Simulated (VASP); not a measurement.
# CuSi16 (a cell with a defect) in VASP: notebook, part 2 of 3

VASP 6.6.1. Earlier steps stand in the parts before.

## Step 3: Single point, PBE

Contents of INCAR:

```
PREC = Accurate ; ENCUT = 520
EDIFF = 1E-7 ; ISMEAR = 0
SIGMA = 0.02 ; LREAL = Auto
LASPH = T ; NELM = 80
ALGO = Normal ; ISIF = 2
LWAVE = F ; LCHARG = F
GGA = PE ; NELECT = 74.0
NBANDS = 52
```

Contents of KPOINTS:

```
Automatic mesh
0
Gamma
  2 2 2
```

Contents of POSCAR:

```
CuSi16
1.0
    0.0000000000      5.4300000000      5.4300000000
    5.4300000000      0.0000000000      5.4300000000
    5.4300000000      5.4300000000      0.0000000000
Si Cu
16 1
Direct
    0.0075942045      0.0074387208     -0.0275129012
    0.1250098075      0.1245625174      0.1123659077
   -0.0143241889     -0.0146793299      0.4897342884
    0.1160292779      0.1153079998      0.6011195826
    0.0016512739      0.4970452317      0.0033251584
    0.1328011597      0.6237194839      0.1175867197
    0.0025293256      0.4832068385      0.5075929383
    0.1266876059      0.6115121142      0.6290763384
    0.4973525236      0.0013713685      0.0033212339
    0.6240761409      0.1326852960      0.1173215438
    0.4837246228      0.0020189228      0.5073602878
    0.6119399499      0.1261395486      0.6290417212
    0.5039319168      0.5039395171      0.0109351678
    0.6292551712      0.6288400728      0.1318178612
    0.4991702045      0.4988004495      0.5057773910
    0.6201774773      0.6194196651      0.6367930488
    0.8488014968      0.8484830333      0.3392352521
```

Potentials or basis: VASP PAW PBE potentials, release 64 (Si, Cu).

The run is started by

```sh
$ cat potpaw_PBE.64/Si/POTCAR potpaw_PBE.64/Cu/POTCAR > POTCAR
$ mpirun -np 1 vasp_std > vasp.out
```

OUTCAR:

```text
PREC = Accurate
   ENCUT = 520
   EDIFF = 1E-7
   ISMEAR = 0
   LREAL = Auto
   LASPH = T
   NELM = 80
   ISIF = 2
   GGA = PE
   NELECT = 74.0

 ion  position               nearest neighbor table
   1  0.008  0.007  0.972-   4 2.34   2 2.35  17 2.35  10 2.41   6 2.41
   2  0.125  0.125  0.112-   9 2.34   5 2.34   1 2.35   3 2.37
   3  0.986  0.985  0.490-   4 2.33  12 2.35   8 2.35   2 2.37  17 2.66
   4  0.116  0.115  0.601-  11 2.32   7 2.32   3 2.33   1 2.34
   5  0.002  0.497  0.003-   6 2.33  14 2.34   2 2.34   8 2.35
   6  0.133  0.624  0.118-  13 2.33   5 2.33   1 2.41   7 2.45  17 2.47
   7  0.003  0.483  0.508-   4 2.32   8 2.34  17 2.35  16 2.40   6 2.45
   8  0.127  0.612  0.629-  15 2.34   7 2.34   5 2.35   3 2.35
   9  0.497  0.001  0.003-  10 2.33  14 2.34   2 2.34  12 2.35
  10  0.624  0.133  0.117-  13 2.33   9 2.33   1 2.41  11 2.45  17 2.47
  11  0.484  0.002  0.507-   4 2.32  12 2.35  17 2.35  16 2.40  10 2.45
  12  0.612  0.126  0.629-  15 2.34  11 2.35   9 2.35   3 2.35
  13  0.504  0.504  0.011-  14 2.33   6 2.33  10 2.33  16 2.35
  14  0.629  0.629  0.132-  13 2.33   5 2.34   9 2.34  15 2.35
  15  0.499  0.499  0.506-  16 2.34   8 2.34  12 2.34  14 2.35
  16  0.620  0.619  0.637-  15 2.34  13 2.35   7 2.40  11 2.40  17 2.54
  17  0.849  0.848  0.339-  11 2.35   7 2.35   1 2.35   6 2.47  10 2.47  16 2.54   3 2.66

  LATTYP: Found a face centered cubic cell.
 ALAT       =    10.8600000000

  Lattice vectors:

 A1 = (   0.0000000000,   5.4300000000,   5.4300000000)
 A2 = (   5.4300000000,   0.0000000000,   5.4300000000)
 A3 = (   5.4300000000,   5.4300000000,   0.0000000000)

Analysis of symmetry for initial positions (statically):
=====================================================================
 Subroutine PRICEL returns:
 Original cell was already a primitive cell.

 Routine SETGRP: Setting up the symmetry group for a
 face centered cubic supercell.

 Subroutine GETGRP returns: Found  1 space group operations
 (whereof  1 operations were pure point group operations)
 out of a pool of 48 trial point group operations.

The static configuration has the point symmetry C_1 .
[... 152 lines left out ...]
   LHFCALC =     F    Hartree Fock is set to
   AEXX    =    0.0000 exact exchange contribution
   IVDW    =     0    specifies the selected vdW correction
   LEPSILON=     F    determine dielectric tensor
   LRPA    =     F    only Hartree local field effects (RPA)
 non-spin polarized calculation
 Gauss-broadening in eV      SIGMA  =   0.02
  energy-cutoff  :      520.00
  volume of cell :      320.21
 maximum number of plane-waves:      8646
 NGX is ok and might be reduce to    60

 number of electron      74.0000003 magnetization

 Free energy of the ion-electron system (eV)
  ---------------------------------------------------
  ext. energy  EPLUGINS =         0.00000000
  ---------------------------------------------------
  free energy    TOTEN  =       -94.22272047 eV

  energy without entropy =      -94.22272047  energy(sigma->0) =      -94.22272047

 E-fermi :   6.4018     XC(G=0):  -9.6098

 val. band max:        6.3237622312   @ k =   0.0000   0.0000   0.0000
 cond. band min:       6.4799238936   @ k =   0.0000   0.0000   0.0000
 fundamental gap:      0.1561616624
 Fermi energy:         6.4018316120

 k-point     1 :       0.0000    0.0000    0.0000
  band No.  band energies     occupation
      1      -5.8945      2.00000
      2      -3.5310      2.00000
      3      -3.5151      2.00000
      4      -3.4868      2.00000
      5      -3.4657      2.00000
      6      -2.0097      2.00000
[... 405 lines left out ...]
     48      10.4718      0.00000
     49      10.4890      0.00000
 [bands above 49 left out]

------------------------ aborting loop because EDIFF is reached ----------------------------------------

  FORCE on cell =-STRESS in cart. coord.  units (eV):
  Direction    XX          YY          ZZ          XY          YZ          ZX
  --------------------------------------------------------------------------------------
  -------------------------------------------------------------------------------------
  Total       -1.3217838     -1.3567265     -1.9626863     -0.7759991      0.1282917      0.0495649
  in kB       -6.6136548     -6.7884937     -9.8204634     -3.8827756      0.6419180      0.2480020
  external PRESSURE =      -7.7408706 kB  Pullay stress =       0.0000000 kB

 VOLUME and BASIS-vectors are now :
 -----------------------------------------------------------------------------
  energy-cutoff  :      520.00
  volume of cell :      320.21
      direct lattice vectors                 reciprocal lattice vectors
     0.000000000  5.430000000  5.430000000    -0.092081031  0.092081031  0.092081031
     5.430000000  0.000000000  5.430000000     0.092081031 -0.092081031  0.092081031
     5.430000000  5.430000000  0.000000000     0.092081031  0.092081031 -0.092081031

 POSITION                                       TOTAL-FORCE (eV/Angst)
 -----------------------------------------------------------------------------------
      5.32100      5.32184      0.08163        -0.007998     -0.005133      0.006728
      1.28652      1.28895      1.35518         0.009476      0.000612     -0.007983
      8.00955      8.01148     10.70251         0.000261      0.002872      0.010346
      3.89020      3.89412      1.25616         0.006946     -0.003465     -0.005565
      2.71701      0.02702      2.70792        -0.007160      0.003750      0.004247
      4.02529      1.35961      4.10791        -0.002796      0.000950     -0.006530
[... 9 lines left out ...]
      6.82124      6.82535      6.73101         0.002598     -0.004612     -0.008910
      6.44931      6.45104      9.21625         0.005588      0.010252      0.008381
 -----------------------------------------------------------------------------------
    total drift:                                0.002900      0.006317      0.005145

  FREE ENERGIE OF THE ION-ELECTRON SYSTEM (eV)
  ---------------------------------------------------
  free  energy   TOTEN  =       -94.2227204717 eV

  energy  without entropy=      -94.2227204710  energy(sigma->0) =      -94.22272047
```

OSZICAR:

```text
N       E                     dE             d eps       ncg     rms          rms(c)
[... 13 lines left out ...]
DAV:  14    -0.942234291533E+02    0.33603E-02   -0.98135E-03  1336   0.218E+00    0.220E-01
DAV:  15    -0.942227928697E+02    0.63628E-03   -0.24443E-03  1280   0.102E+00    0.920E-02
DAV:  16    -0.942227625987E+02    0.30271E-04   -0.52522E-04  1336   0.161E-01    0.491E-02
DAV:  17    -0.942227277333E+02    0.34865E-04   -0.59548E-05  1376   0.199E-01    0.252E-02
DAV:  18    -0.942227210413E+02    0.66920E-05   -0.35179E-05  1328   0.107E-01    0.108E-02
DAV:  19    -0.942227204504E+02    0.59086E-06   -0.10661E-05  1336   0.525E-02    0.282E-03
DAV:  20    -0.942227205505E+02   -0.10009E-06   -0.15628E-06  1224   0.328E-02    0.286E-03
DAV:  21    -0.942227204717E+02    0.78797E-07   -0.61796E-07  1160   0.885E-03
   1 F= -.94222720E+02 E0= -.94222720E+02  d E =-.677770E-09
```

Run time: 12 min. Hardware: 1 thread of Intel Xeon 8259CL, shared host; peak memory 0.5 GiB.

What came out:

```
Free energy   : -94.2227 eV
Largest force : 0.015 eV/Å
```

Forces in eV/Å, atoms in the order of the input:
```
Si  -0.008 -0.005  0.007
Si   0.009  0.001 -0.008
Si   0.000  0.003  0.010
Si   0.007 -0.003 -0.006
Si  -0.007  0.004  0.004
Si  -0.003  0.001 -0.007
Si  -0.013  0.007 -0.002
Si   0.006 -0.004  0.002
Si  -0.006 -0.003  0.005
Si   0.007 -0.002 -0.005
Si   0.005 -0.004  0.002
Si   0.000 -0.002  0.000
Si  -0.008 -0.002  0.002
Si   0.004 -0.003 -0.003
Si  -0.002  0.008 -0.002
Si   0.003 -0.005 -0.009
Cu   0.006  0.010  0.008
```

Caveat: the k points lie up to 0.50 Å⁻¹ apart; the cell carries a net charge on a neutralising background, which shifts energy and pressure; the cell is charged against a uniform background, so pressure and absolute levels hang on convention.

## Step 4: Single point, PBE

Contents of INCAR:

```
ALGO = Normal
EDIFF = 1E-7
ENCUT = 520
GGA = PE
ISIF = 2
ISMEAR = 0
LASPH = True
LCHARG = False
LREAL = Auto
LWAVE = False
NBANDS = 52
NELECT = 74.0
NELM = 80
PREC = Accurate
SIGMA = 0.02
```

Contents of KPOINTS:

```
k-points
0
Gamma
  2 2 2
```

Contents of POSCAR:

```
CuSi16
1.0
    0.0000000000      5.4300000000      5.4300000000
    5.4300000000      0.0000000000      5.4300000000
    5.4300000000      5.4300000000      0.0000000000
Si Cu
16 1
Direct
   -0.0143819521     -0.0139718232      0.0386841621
    0.1248442910      0.1252500000      0.1374733886
    0.0071098527      0.0080382136      0.5118886740
    0.1162126151      0.1152402394      0.6669872007
    0.0013201657      0.4977713628     -0.0023785451
    0.1264546961      0.6121198895      0.1323618785
    0.0024623389      0.4831976980      0.5063255064
    0.1323602210      0.6239686924      0.6256368324
    0.4972370166      0.0021791897     -0.0026552486
    0.6119160221      0.1268099448      0.1323007366
    0.4839116022      0.0027051565      0.5061948435
    0.6238628913      0.1334078269      0.6252446593
    0.4989475138      0.4994758748     -0.0042784530
    0.6289320442      0.6295720074      0.1096388582
    0.5034527624      0.5047897790      0.4807628913
    0.6201684162      0.6198382136      0.6231564457
    0.8490109576      0.8483569982      0.4629671271
```

Potentials or basis: VASP PAW PBE potentials, release 64 (Si, Cu).

The run is started by

```sh
$ cat potpaw_PBE.64/Si/POTCAR potpaw_PBE.64/Cu/POTCAR > POTCAR
$ mpirun -np 1 vasp_std > vasp.out
```

OUTCAR:

```text
EDIFF = 1E-7
   ENCUT = 520
   GGA = PE
   ISIF = 2
   ISMEAR = 0
   LASPH = True
   LREAL = Auto
   NELECT = 74.0
   NELM = 80
   PREC = Accurate

 ion  position               nearest neighbor table
   1  0.986  0.986  0.039-   4 2.33  10 2.35   6 2.35   2 2.37  17 2.66
   2  0.125  0.125  0.137-   9 2.34   5 2.34   3 2.35   1 2.37
   3  0.007  0.008  0.512-   4 2.34   2 2.35  17 2.35  12 2.41   8 2.41
   4  0.116  0.115  0.667-  11 2.32   7 2.32   1 2.33   3 2.34
[... 641 lines left out ...]
  Total       -1.3886720     -1.2846069     -1.9537207     -0.7593011     -0.0426146     -0.1547398
  in kB       -6.9483354     -6.4276373     -9.7756035     -3.7992260     -0.2132257     -0.7742536
  external PRESSURE =      -7.7171921 kB  Pullay stress =       0.0000000 kB

 VOLUME and BASIS-vectors are now :
 -----------------------------------------------------------------------------
  energy-cutoff  :      520.00
  volume of cell :      320.21
      direct lattice vectors                 reciprocal lattice vectors
     0.000000000  5.430000000  5.430000000    -0.092081031  0.092081031  0.092081031
     5.430000000  0.000000000  5.430000000     0.092081031 -0.092081031  0.092081031
     5.430000000  5.430000000  0.000000000     0.092081031  0.092081031 -0.092081031

 POSITION                                       TOTAL-FORCE (eV/Angst)
 -----------------------------------------------------------------------------------
      5.56419      5.56196     10.70604        -0.005750      0.000187      0.004446
      1.42659      1.42439      1.35801         0.000195     -0.004392     -0.003896
      2.82320      2.81816      0.08225         0.001021      0.015208      0.008860
      4.24749      4.25277      1.25679         0.000638     -0.009674     -0.003920
      8.11998      5.42425      2.71007        -0.001363      0.007254     -0.000715
      4.04254      1.40537      4.01046         0.002851     -0.005096      0.002598
[... 9 lines left out ...]
      6.74946      6.75125      6.73324         0.003212     -0.007863     -0.007482
      7.12049      7.12404      9.21671        -0.003044     -0.010912      0.009254
 -----------------------------------------------------------------------------------
    total drift:                               -0.007163     -0.003504      0.005785

  FREE ENERGIE OF THE ION-ELECTRON SYSTEM (eV)
  ---------------------------------------------------
  free  energy   TOTEN  =       -94.2227090352 eV

  energy  without entropy=      -94.2227090333  energy(sigma->0) =      -94.22270903
```

stdout:

```text
POSCAR found type information on POSCAR SiCu
 POSCAR found :  2 types and      17 ions
 scaLAPACK will be used
 LDA part: xc-table for (Slater+PW92), standard interpolation
 POSCAR, INCAR and KPOINTS ok, starting setup
 FFT: planning ... GRIDC
 FFT: planning ... GRID_SOFT
 FFT: planning ... GRID
 WAVECAR not read
 entering main loop
 the old and the new charge density differ
 old charge density:    75.00000 new   74.00000
    0.224E+01
```

Wall time 12 min (1 thread of Intel Xeon 8259CL, shared host); peak memory 0.5 GiB.

Results:

* Free energy: -94.2227 eV
* Largest force: 0.018 eV/Å

Forces on the atoms (eV/Å):
```
Si  -0.006  0.000  0.004
Si   0.000 -0.004 -0.004
Si   0.001  0.015  0.009
Si   0.001 -0.010 -0.004
Si  -0.001  0.007 -0.001
Si   0.003 -0.005  0.003
Si  -0.007  0.014 -0.002
Si   0.000  0.003  0.003
Si   0.001  0.003 -0.001
Si  -0.001 -0.003  0.004
Si   0.003 -0.004 -0.009
Si   0.005 -0.007 -0.004
Si  -0.002  0.004 -0.002
Si   0.004 -0.004 -0.001
Si  -0.001  0.009  0.003
Si   0.003 -0.008 -0.007
Cu  -0.003 -0.011  0.009
```

Levels at points of the mesh, in eV from the Fermi level:
| k point | band 33 | band 34 | band 35 | band 36 | band 37 | band 38 | band 39 | band 40 | band 41 | band 42 |
| --- | --- | --- | --- | --- | --- | --- | --- | --- | --- | --- |
| (0.00, 0.00, 0.00) | -1.06 | -1.01 | -0.63 | -0.19 | -0.08 | 0.08 | 0.40 | 0.59 | 0.61 | 0.68 |
| (0.50, 0.00, 0.00) | -2.01 | -0.94 | -0.90 | -0.84 | -0.74 | 0.55 | 1.12 | 1.25 | 1.31 | 1.44 |
| (0.00, 0.50, 0.00) | -2.02 | -0.94 | -0.90 | -0.84 | -0.75 | 0.55 | 1.12 | 1.25 | 1.31 | 1.44 |
| (0.00, 0.00, 0.50) | -2.15 | -0.91 | -0.89 | -0.66 | -0.52 | 0.52 | 1.00 | 1.34 | 1.37 | 1.57 |
| (0.50, 0.50, 0.50) | -2.04 | -0.94 | -0.89 | -0.87 | -0.80 | 0.49 | 1.15 | 1.24 | 1.32 | 1.42 |
| (0.50, 0.50, 0.00) | -1.86 | -1.51 | -1.50 | -1.42 | -1.12 | 0.67 | 0.98 | 1.95 | 2.05 | 2.17 |
| (0.00, 0.50, 0.50) | -1.83 | -1.54 | -1.46 | -1.43 | -1.08 | 0.66 | 0.99 | 1.94 | 2.06 | 2.17 |
| (0.50, 0.00, 0.50) | -1.83 | -1.54 | -1.46 | -1.43 | -1.08 | 0.65 | 0.99 | 1.94 | 2.06 | 2.17 |

Caveat: the k points lie up to 0.50 Å⁻¹ apart; the cell carries a net charge on a neutralising background, which shifts energy and pressure; the cell is charged against a uniform background, so pressure and absolute levels hang on convention.

(Continued in part 3 of 3.)
